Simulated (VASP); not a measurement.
# CaTb2F2 (Fmmm) in VASP: relaxation of cell and atoms with PBE

Aim: the relaxation of cell and atoms of CaTb2F2 with PBE.

Everything below comes from runs of VASP 6.6.1. Logs are shortened: lines on timing, memory, paths and dates and some standing lists are left out, and cuts for length are marked.

**1. The cell of the first run**

The structure is orthorhombic, space group Fmmm (No. 69). The conventional cell has a = 5.337 Å, b = 5.363 Å, c = 12.877 Å, α = 90.00°, β = 90.00°, γ = 90.00°. Ca (site symmetry mmm) has 8 F at 3.24 to 3.25 Å and 8 Tb at 3.73 Å and 4 Ca at 3.78 Å within 4.3 Å. Tb (site symmetry 222) has 4 F at 2.34 Å and 4 Tb at 2.67 to 2.68 Å within 3.1 Å. F (site symmetry mm2) has 4 Tb at 2.34 Å within 3.1 Å.

The cell was generated, and may not be a known phase.

**2. Relaxation of cell and atoms, PBE**

INCAR

```
  ALGO = Normal
  EDIFF = 1E-7
  EDIFFG = -0.08
  ENCUT = 600
  GGA = PE
  GGA_COMPAT = False
  IBRION = 2
  ISIF = 3
  ISMEAR = 0
  LASPH = True
  LCHARG = False
  LMAXMIX = 6
  LREAL = False
  LWAVE = False
  NELM = 200
  NELMIN = 4
  NSW = 36
  PREC = Accurate
  SIGMA = 0.2
```

KPOINTS

```
k-points
0
Gamma
  5 5 5
```

POSCAR

```
CaTb2F2
1.0
    0.0000000000      2.6814791200      6.4384754900
    2.6682650500      0.0000000000      6.4384754900
    2.6682650500      2.6814791200      0.0000000000
Ca Tb F
1 2 2
Direct
    0.5000000000      0.5000000000      0.5000000000
    0.2500000000      0.2500000000      0.2500000000
    0.7500000000      0.7500000000      0.7500000000
    0.1428000000      0.1428000000      0.8572000000
    0.8572000000      0.8572000000      0.1428000000
```

Potentials or basis: VASP PAW PBE potentials, release 64 (Ca_sv, Tb_3, F), 4f in core.

Started as:

```console
> cat potpaw_PBE.64/Ca_sv/POTCAR potpaw_PBE.64/Tb_3/POTCAR potpaw_PBE.64/F/POTCAR > POTCAR
> mpirun -np 1 vasp_std > vasp.out
```

OUTCAR:

```text
EDIFF = 1E-7
   EDIFFG = -0.08
   ENCUT = 600
   GGA = PE
   IBRION = 2
   ISIF = 3
   ISMEAR = 0
   LASPH = True
   LREAL = False
   NELM = 200
   NELMIN = 4
   NSW = 36
   PREC = Accurate

 ion  position               nearest neighbor table
   1  0.500  0.500  0.500-
   2  0.250  0.250  0.250-   5 2.34   5 2.34   4 2.34   4 2.34   3 2.67   3 2.67   3 2.68   3 2.68

   3  0.750  0.750  0.750-   5 2.34   5 2.34   4 2.34   4 2.34   2 2.67   2 2.67   2 2.68   2 2.68

   4  0.143  0.143  0.857-   3 2.34   3 2.34   2 2.34   2 2.34
   5  0.857  0.857  0.143-   3 2.34   3 2.34   2 2.34   2 2.34

  LATTYP: Found a face centered orthorhombic cell.
 ALAT       =     5.3365301000
 B/A-ratio  =     1.0049523079
 C/A-ratio  =     2.4129819824

  Lattice vectors:

 A1 = (   0.0000000000,   2.6814791200,   6.4384754900)
 A2 = (   2.6682650500,   0.0000000000,   6.4384754900)
 A3 = (   2.6682650500,   2.6814791200,   0.0000000000)

Analysis of symmetry for initial positions (statically):
=====================================================================
 Subroutine PRICEL returns:
 Original cell was already a primitive cell.

 Routine SETGRP: Setting up the symmetry group for a
 face centered orthorhombic supercell.

 Subroutine GETGRP returns: Found  8 space group operations
 (whereof  8 operations were pure point group operations)
 out of a pool of  8 trial point group operations.

The static configuration has the point symmetry D_2h.

Analysis of symmetry for dynamics (positions and initial velocities):
=====================================================================
 Subroutine PRICEL returns:
 Original cell was already a primitive cell.

 Routine SETGRP: Setting up the symmetry group for a
 face centered orthorhombic supercell.

 Subroutine GETGRP returns: Found  8 space group operations
 (whereof  8 operations were pure point group operations)
 out of a pool of  8 trial point group operations.

The dynamic configuration has the point symmetry D_2h.

 Subroutine INISYM returns: Found  8 space group operations
 (whereof  8 operations are pure point group operations),
 and found     1 'primitive' translations

----------------------------------------------------------------------------------------

                                     Primitive cell

  volume of cell :      92.1333

  direct lattice vectors                    reciprocal lattice vectors
     0.000000000  2.681479120  6.438475490    -0.187387681  0.186464253  0.077658135
     2.668265050  0.000000000  6.438475490     0.187387681 -0.186464253  0.077658135
     2.668265050  2.681479120  0.000000000     0.187387681  0.186464253 -0.077658135

  length of vectors
     6.974546358  6.969476667  3.782851920     0.275524675  0.275524675  0.275524675

  position of ions in fractional coordinates (direct lattice)
     0.500000000  0.500000000  0.500000000
     0.250000000  0.250000000  0.250000000
     0.750000000  0.750000000  0.750000000
     0.142800000  0.142800000  0.857200000
     0.857200000  0.857200000  0.142800000

  ion indices of the primitive-cell ions
   primitive index   ion index
                 1           1
                 2           2
                 3           3
                 4           4
                 5           5

----------------------------------------------------------------------------------------

 KPOINTS: k-points

Automatic generation of k-mesh.
 Grid dimensions read from file:
 generate k-points for:    5    5    5

 Generating k-lattice:

  Cartesian coordinates                     Fractional coordinates (reciprocal lattice)
    -0.037477536  0.037292851  0.015531627     0.200000000  0.000000000 -0.000000000
     0.037477536 -0.037292851  0.015531627     0.000000000  0.200000000  0.000000000
     0.037477536  0.037292851 -0.015531627    -0.000000000  0.000000000  0.200000000

  Length of vectors
     0.055104935  0.055104935  0.055104935

  Shift w.r.t. Gamma in fractional coordinates (k-lattice)
     0.000000000  0.000000000  0.000000000

 Subroutine IBZKPT returns following result:
 ===========================================

 Found     27 irreducible k-points:

 Following reciprocal coordinates:
            Coordinates               Weight
  0.000000  0.000000  0.000000      1.000000
  0.200000 -0.000000  0.000000      8.000000
  0.400000 -0.000000 -0.000000      8.000000
  0.200000  0.200000  0.000000      2.000000
  0.400000  0.200000 -0.000000      8.000000
 -0.400000  0.200000  0.000000      8.000000
[... 16 lines left out ...]
 -0.400000  0.000000  0.400000      4.000000
 -0.400000  0.200000  0.400000      4.000000
 [... further k-points ...]
   k-points           NKPTS =     27   k-points in BZ     NKDIM =     27   number of bands    NBANDS=     25
   number of dos      NEDOS =    301   number of ions     NIONS =      5
   total plane-waves  NPLWV =  94080
   dimension x,y,z NGX =    56 NGY =   56 NGZ =   30
   dimension x,y,z NGXF=   112 NGYF=  112 NGZF=   60
   ions per type =               1   2   2
   NGX,Y,Z   is equivalent  to a cutoff of  13.35, 13.36, 13.18 a.u.
   NGXF,Y,Z  is equivalent  to a cutoff of  26.70, 26.72, 26.37 a.u.
 SYSTEM =  unknown system
   PREC   = accura    normal or accurate (medium, high low for compatibility)
   ISTART =      0    job   : 0-new  1-cont  2-samecut
   ICHARG =      2    charge: 1-file 2-atom 10-const
   ISPIN  =      1    spin polarized calculation?
   LNONCOLLINEAR =      F non collinear calculations
   LSORBIT =      F    spin-orbit coupling
   LASPH  =      T    aspherical Exc in radial PAW
   ENCUT  =  600.0 eV  44.10 Ry    6.64 a.u.  13.93 13.92  7.56*2*pi/ulx,y,z
   NELM   =    200;   NELMIN=  4; NELMDL= -5     # of ELM steps
   EDIFF  = 0.1E-06   stopping-criterion for ELM
   LREAL  =      F    real-space projection
   EDIFFG = -.8E-01   stopping-criterion for IOM
   NSW    =     36    number of steps for IOM
   IBRION =      2    ionic relax: 0-MD 1-quasi-New 2-CG
   NFREE  =      1    steps in history (QN), initial steepest desc. (CG)
   ISIF   =      3    stress and relaxation
   ISYM   =      2    0-nonsym 1-usesym 2-fastsym
   POTIM  = 0.5000    time-step for ionic-motion
   TEBEG  =    0.0;   TEEND  =   0.0 temperature during run
   PSTRESS=    0.0 pullay stress
   NELECT =      42.0000    total number of electrons
   NUPDOWN=      -1.0000    fix difference up-down
   EMIN   =  10.00;   EMAX   =-10.00  energy-range for DOS
   EFERMI =   0.00;   METHOD = LEGACY
   ISMEAR =     0;   SIGMA  =   0.20  broadening in eV -4-tet -1-fermi 0-gaus
   EFERMI_NEDOS =   21; number of points for ismear=-14 and -15
   IALGO  =     38    algorithm
   IMIX   =      4    mixing-type and parameters
     AMIX     =   0.40;   BMIX     =  1.00
     AMIX_MAG =   1.60;   BMIX_MAG =  1.00
  volume/ion in A,a.u.               =      18.43       124.35
  Fermi-wavevector in a.u.,A,eV,Ry     =   1.259948  2.380956 21.598810  1.587468
  Thomas-Fermi vector in A             =   2.393482
   LORBIT       =      0    0 simple, 1 ext, 2 COOP (PROOUT), +10 PAW based schemes
   GGA     = PE    functional components
   LHFCALC =     F    Hartree Fock is set to
   AEXX    =    0.0000 exact exchange contribution
   IVDW    =     0    specifies the selected vdW correction
   LEPSILON=     F    determine dielectric tensor
   LRPA    =     F    only Hartree local field effects (RPA)
 conjugate gradient relaxation of ions
 non-spin polarized calculation
 Gauss-broadening in eV      SIGMA  =   0.20
  energy-cutoff  :      600.00
  volume of cell :       92.13
 maximum number of plane-waves:      3095
   NGX = 27   NGY = 27   NGZ = 15

--------------------------------------- Ionic step        1  -------------------------------------------

 number of electron      42.0000010 magnetization

 Free energy of the ion-electron system (eV)
  ---------------------------------------------------
  ext. energy  EPLUGINS =         0.00000000
  ---------------------------------------------------
  free energy    TOTEN  =       -19.04610077 eV

  energy without entropy =      -18.97748266  energy(sigma->0) =      -19.01179172

 E-fermi :   5.0647     XC(G=0): -10.2050

 val. band max:        5.0276910130   @ k =   0.4000  -0.4000   0.2000
 cond. band min:       5.0806899186   @ k =  -0.4000   0.2000   0.2000
 fundamental gap:      0.0529989056
 Fermi energy:         5.0646500052

 k-point     1 :       0.0000    0.0000    0.0000
  band No.  band energies     occupation
      1     -37.4180      2.00000
      2     -22.0034      2.00000
      3     -21.3536      2.00000
      4     -19.3430      2.00000
      5     -19.2654      2.00000
      6     -18.4505      2.00000
[... 661 lines left out ...]
     24       6.4400      0.00000
     25       6.6596      0.00000

 [... further k-points ...]
[... 5 lines left out ...]
  --------------------------------------------------------------------------------------
  -------------------------------------------------------------------------------------
  Total       18.0302477     17.7701595      7.0406104     -0.0000000      0.0000000      0.0000000
  in kB      313.5420875    309.0192102    122.4346836     -0.0000000      0.0000000      0.0000000
  external PRESSURE =     248.3319938 kB  Pullay stress =       0.0000000 kB
[... 98 lines left out ...]
  FREE ENERGIE OF THE ION-ELECTRON SYSTEM (eV)
  ---------------------------------------------------
  free  energy   TOTEN  =       -21.3475186760 eV

  energy  without entropy=      -21.2618079827  energy(sigma->0) =      -21.30466333

[... ionic steps 4 to 25 ...]

--------------------------------------- Ionic step       26  -------------------------------------------

 number of electron      41.9999993 magnetization

------------------------ aborting loop because EDIFF is reached ----------------------------------------

  FORCE on cell =-STRESS in cart. coord.  units (eV):
  Direction    XX          YY          ZZ          XY          YZ          ZX
  --------------------------------------------------------------------------------------
  -------------------------------------------------------------------------------------
  Total        2.0107415      1.8530578      0.2854055      0.0000000      0.0000000      0.0000000
  in kB       23.3334409     21.5036165      3.3119586      0.0000000      0.0000000      0.0000000
  external PRESSURE =      16.0496720 kB  Pullay stress =       0.0000000 kB
[... 63 lines left out ...]
  energy  without entropy=      -21.9971496744  energy(sigma->0) =      -22.04654547

--------------------------------------- Ionic step       28  -------------------------------------------

 number of electron      41.9999993 magnetization

 Free energy of the ion-electron system (eV)
  ---------------------------------------------------
  ext. energy  EPLUGINS =         0.00000000
  ---------------------------------------------------
  free energy    TOTEN  =       -22.12978793 eV

  energy without entropy =      -22.03536793  energy(sigma->0) =      -22.08257793

 E-fermi :   2.5463     XC(G=0):  -8.4082

 val. band max:        2.5248077353   @ k =  -0.2000   0.4000   0.4000
 cond. band min:       2.5683746469   @ k =  -0.2000   0.2000   0.4000
 fundamental gap:      0.0435669116
 Fermi energy:         2.5463012893

 k-point     1 :       0.0000    0.0000    0.0000
  band No.  band energies     occupation
      1     -39.9864      2.00000
      2     -24.1088      2.00000
      3     -23.9717      2.00000
      4     -21.6848      2.00000
      5     -21.6440      2.00000
      6     -20.9922      2.00000
[... 661 lines left out ...]
     24       3.6445      0.00000
     25       3.6504      0.00000

 [... further k-points ...]
[... 5 lines left out ...]
  --------------------------------------------------------------------------------------
  -------------------------------------------------------------------------------------
  Total        0.1062093     -0.0315569     -0.2840103      0.0000000      0.0000000      0.0000000
  in kB        1.1959728     -0.3553476     -3.1981059      0.0000000      0.0000000      0.0000000
  external PRESSURE =      -0.7858269 kB  Pullay stress =       0.0000000 kB
[... 20 lines left out ...]
  FREE ENERGIE OF THE ION-ELECTRON SYSTEM (eV)
  ---------------------------------------------------
  free  energy   TOTEN  =       -22.1297879348 eV

  energy  without entropy=      -22.0353679305  energy(sigma->0) =      -22.08257793

 reached required accuracy - stopping structural energy minimisation
```

Wall time 21 min (1 thread of Intel Xeon 6975P-C (Granite Rapids), shared host); peak memory 0.41 GiB.

What came out:

- Free energy: -22.1298 eV
- Relaxed volume: 28.46 Å³/atom
- Relaxed cell: a = 7.510 Å, b = 7.495 Å, c = 4.586 Å, α = 72.38°, β = 72.03°, γ = 35.59°
- Space group after relaxing (to 0.1 Å): I4/mmm (No. 139)
- Energy gained by relaxing: 616.7 meV/atom
- Ionic steps: 28
- Pressure after relaxing: -0.1 GPa
- Largest force after relaxing: 0.036 eV/Å
- Band gap on the k mesh: zero (bands 21 and 22 overlap by 0.59 eV)

Forces on the atoms (eV/Å):
```
Ca   0.000  0.000  0.000
Tb   0.000  0.000  0.000
Tb   0.000  0.000  0.000
F    0.000  0.000 -0.036
F    0.000  0.000  0.036
```

Stress tensor (GPa, compression positive):
```
 0.12  0.00  0.00
 0.00 -0.04  0.00
 0.00  0.00 -0.32
```

Step by step:
```
step  energy change (eV)  largest force (eV/Å)  pressure (GPa)  volume (Å³)
   1              0.0000                1.6282           24.83        92.13
   2             -2.1983                0.5574           -3.34       135.31
   3             -2.3014                0.3296            0.03       124.30
   4             -2.3036                0.3686           -0.53       125.87
   5             -2.3672                0.3194           -0.38       125.05
   6             -2.4110                0.2781           -0.03       123.66
   7             -2.4123                0.2758            0.06       123.35
   8             -2.4234                0.2729            0.19       123.48
   9             -2.4566                0.2743            0.61       123.88
  10             -2.5285                0.3235            1.47       124.67
  11             -2.7115                0.4069            3.41       126.26
  12             -2.5919                0.9452            8.34       129.40
  13             -2.8145                0.1780            4.79       127.23
  14             -2.8222                0.1530            5.82       127.93
  15             -2.8274                0.0091            5.39       127.65
  16             -2.8284                0.0140            5.39       127.69
  17             -2.8315                0.0287            5.40       127.80
  18             -2.8371                0.0588            5.42       128.03
  19             -2.8465                0.1207            5.46       128.48
  20             -2.8573                0.2517            5.54       129.39
  21             -2.8456                0.5186            5.72       131.22
  22             -2.8583                0.3200            5.59       129.85
  23             -2.8724                0.3091            5.39       130.21
  24             -2.9117                0.2775            4.80       131.32
  25             -2.9776                0.2189            3.66       133.54
  26             -3.0608                0.1154            1.60       138.07
  27             -3.0498                0.0412           -1.84       147.39
  28             -3.0837                0.0363           -0.08       142.28
```

Final structure:
```
Ca Tb F
1.0
     0.00000    3.25971    6.76556
     3.22581    0.00000    6.76556
     3.22581    3.25971    0.00000
Ca Tb F
1 2 2
Cartesian
  3.2258 3.2597 6.7656
  1.6129 1.6299 3.3828
  4.8387 4.8896 10.1483
  3.2258 3.2597 2.7376
  3.2258 3.2597 10.7935
```

Levels at points of the mesh, in eV from the Fermi level:
```
           k point  band 18  band 19  band 20  band 21  band 22  band 23  band 24  band 25
(0.00, 0.00, 0.00)    -7.79    -3.14    -1.57     0.45     0.47     0.85     0.94     1.26
```

Caveat: the volume moved by over 15 % at a fixed basis, so the end points are rough; spin-orbit coupling is left out, which moves the levels of the heavy elements; the 4f electrons are frozen in the core, so they carry no moment and show no levels; the run has no spin polarisation; the relaxation stopped at a loose force limit of 0.08 eV/Å, so its end isn't a converged minimum. Spin polarisation is off, so any magnetic state and its effect on volume and gap are missing.

The gap in the log of VASP goes by the Fermi energy; the results here count the filled bands.